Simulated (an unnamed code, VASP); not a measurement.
**Two plane-wave programs on CsRe3**

```xyz
4
Lattice="-2.3221 2.3221 3.2859 2.3221 -2.3221 3.2859 2.3221 2.3221 -3.2859" Properties=species:S:1:pos:R:3 pbc="T T T"
Cs    0.0000    0.0000    0.0000
Re    0.0000    0.0000    3.2859
Re    2.3221    0.0000    1.6429
Re    0.0000    2.3221    1.6429
```

Alike in both runs: functional PBE; k mesh 6 × 6 × 6; occupations gaussian, width 0.1 eV; no spin polarisation.

The unnamed code relaxed the structure, and its values are those at the end. VASP's run is a single point on that final structure, the one shown.

|  | VASP | unnamed code |
| --- | --- | --- |
| version | VASP 6.6.1 | unnamed code |
| potentials or method | VASP PAW PBE potentials, release 64 (Cs_sv, Re) | scalar-relativistic, plane waves, PAW |
| plane-wave cutoff (eV) | 520 | 420 |
| valence electrons in the cell | 30 | 54 |

```tsv
	VASP	unnamed code	unnamed code less VASP
gap on the k mesh at the Fermi level (eV)	none	none	-
pressure (GPa)	2.5	0.1	-2.41
```

A gap of «none» marks a metal or a gap that the smearing closes. The functional is the same, so the differences come from potentials, cutoffs and numerics. VASP's potentials hold 30 valence electrons a cell and the unnamed code's 54, so a difference there can come from the potentials and not from the codes.

Spin-orbit coupling is off throughout.

Time and hardware:

|  | unnamed code | VASP |
| --- | --- | --- |
| wall time | 41 s | not given |
| run on | 1 thread | 1 core |
| processor | Intel Xeon 6975P-C (Granite Rapids) | Intel Xeon 8259CL |
| launch command | `dft run input.yaml --threads 1 --pin off --max-ram 2560MiB --backend cpu --events-out ev --progress --plain --runs-dir out` | `mpirun -np 1 vasp_std > vasp.out` |

Each time is that of a single run on a shared host, so it is rough. The unnamed code's time covers its whole relaxation, of 12 steps. The unnamed code was a development build. These times show the scale of the cost.
